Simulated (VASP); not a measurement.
Write the native input for VASP 6.6.1 that does the following.

| Quantity | Value |
| --- | --- |
| Task | single point |
| Functional | PBE |
| Potentials or basis | VASP PAW PBE potentials, release 64 (Si, O) |
| Cutoff | 520 eV |
| k mesh | 1 × 1 × 1, shifted |
| Occupations | fermi-dirac, width 0.05 eV |
| Spin | no spin polarisation |
| Dipole correction | no |
| Further INCAR settings | LREAL = Auto; ALGO = Normal; EDIFF = 1e-06; NBANDS = 230; ISYM = 0 |

The structure of Si24O47 (a cell with a defect) lies in POSCAR:

```
Si24O47
1.0
    9.9016390000      0.0000000000      0.0000000000
   -4.9508190000      8.5750710000      0.0000000000
    0.0000000000      0.0000000000     10.8858800000
Si O
24 47
Direct
    0.2377900000      0.9985700000      0.1667100000
    0.2354700000      0.0160800000      0.6494000000
    0.2337400000      0.4968600000      0.1673900000
    0.2326200000      0.4856600000      0.6718400000
    0.7370100000      0.0032100000      0.1662100000
    0.7317100000      0.0013900000      0.6663300000
    0.7288000000      0.5031000000      0.1682100000
    0.7460800000      0.5116600000      0.6642500000
    0.0016000000      0.2263700000      0.3415700000
    0.9926500000      0.2373200000      0.8385700000
    0.9992600000      0.7342800000      0.3329100000
    0.0111700000      0.7575800000      0.8280500000
    0.4996300000      0.2367900000      0.3355400000
    0.5025100000      0.2429600000      0.8298800000
    0.5016600000      0.7401500000      0.3297900000
    0.5006800000      0.7340200000      0.8328100000
    0.2609600000      0.2617500000      0.9992700000
    0.2525100000      0.2224900000      0.5166200000
    0.2647100000      0.7623700000      0.9989400000
    0.2627200000      0.7559800000      0.4965600000
    0.7548400000      0.2627800000      0.0028600000
    0.7657000000      0.2660900000      0.4998800000
    0.7680300000      0.7708900000      0.9989000000
    0.7666700000      0.7703400000      0.4975600000
    0.2052300000      0.1278400000      0.1039900000
    0.4198200000      0.2792200000      0.4482000000
    0.1960500000      0.6217900000      0.1004200000
    0.2155800000      0.6134600000      0.5915000000
    0.7030800000      0.1357100000      0.1122900000
    0.6998700000      0.1325200000      0.6059500000
    0.7074800000      0.6407800000      0.1075200000
    0.7064500000      0.6362300000      0.6019700000
    0.3697000000      0.0754400000      0.2727600000
    0.3730000000      0.0957500000      0.7529100000
    0.3674600000      0.5781400000      0.2717100000
    0.3679900000      0.5708500000      0.7746600000
    0.8659500000      0.0703300000      0.2754000000
    0.8623600000      0.0773300000      0.7739200000
    0.8632300000      0.5740100000      0.2731000000
    0.8875600000      0.5967800000      0.7614000000
    0.4218600000      0.2922300000      0.9369800000
    0.4289200000      0.8020200000      0.4342300000
    0.4274400000      0.7884700000      0.9424700000
    0.9280300000      0.2889200000      0.4452700000
    0.9188400000      0.2922900000      0.9469000000
    0.9294000000      0.7978600000      0.4392400000
    0.9308300000      0.7999500000      0.9403700000
    0.1211700000      0.1818200000      0.4090800000
    0.1267500000      0.2066100000      0.8944400000
    0.1281800000      0.6983000000      0.3917900000
    0.1444800000      0.7264200000      0.8856800000
    0.6391300000      0.2131900000      0.3893500000
    0.6241600000      0.1998100000      0.8945700000
    0.6355100000      0.7130200000      0.3905400000
    0.6384200000      0.7105000000      0.8903000000
    0.0817600000      0.3596800000      0.2360900000
    0.0658400000      0.3760700000      0.7375800000
    0.0756500000      0.8658900000      0.2265600000
    0.0776100000      0.8981000000      0.7267800000
    0.5670900000      0.3747400000      0.2327700000
    0.5913600000      0.3866100000      0.7356800000
    0.5735300000      0.8673900000      0.2208100000
    0.5703400000      0.8653100000      0.7251000000
    0.2929200000      0.4232900000      0.0616100000
    0.2758700000      0.3753600000      0.5908600000
    0.2989900000      0.9232300000      0.0642800000
    0.2806500000      0.9101700000      0.5626000000
    0.7789500000      0.4244400000      0.0596700000
    0.7964100000      0.4291500000      0.5590400000
    0.7966100000      0.9343700000      0.0564600000
    0.7953500000      0.9313900000      0.5600700000
```

The input as run:

INCAR

```
PREC     = Accurate       # precision mode
ENCUT    = 520            # plane-wave cutoff, eV
EDIFF    = 1E-6           # SCF threshold, eV
ISMEAR   = -1             # smearing method
SIGMA    = 0.05           # smearing width, eV
LREAL    = Auto         
LASPH    = T              # aspherical terms in the spheres
NELM     = 120            # most SCF steps
ALGO     = Normal         # electronic algorithm
ISIF     = 2              # what is computed and relaxed
LWAVE    = F              # write WAVECAR
LCHARG   = F              # write CHGCAR
GGA      = PE             # functional
NBANDS   = 230            # bands
ISYM     = 0            
GGA_COMPAT= F
```

KPOINTS

```
Automatic mesh
0
Gamma
  1 1 1
  0.25 0.25 0.25
```

Potentials or basis: VASP PAW PBE potentials, release 64 (Si, O).

Launch:

```console
$ cat potpaw_PBE.64/Si/POTCAR potpaw_PBE.64/O/POTCAR > POTCAR
$ mpirun -np 1 vasp_std > vasp.out
```

Results of the run:

| Quantity | Value |
| --- | --- |
| Pressure | 2.5 GPa |
| Largest force | 0.194 eV/Å |
| Band gap on the k mesh | 6.03 eV |

It took 98 min on 1 thread of Intel Xeon 8259CL, with other jobs on the host, peak memory 1.5 GiB.
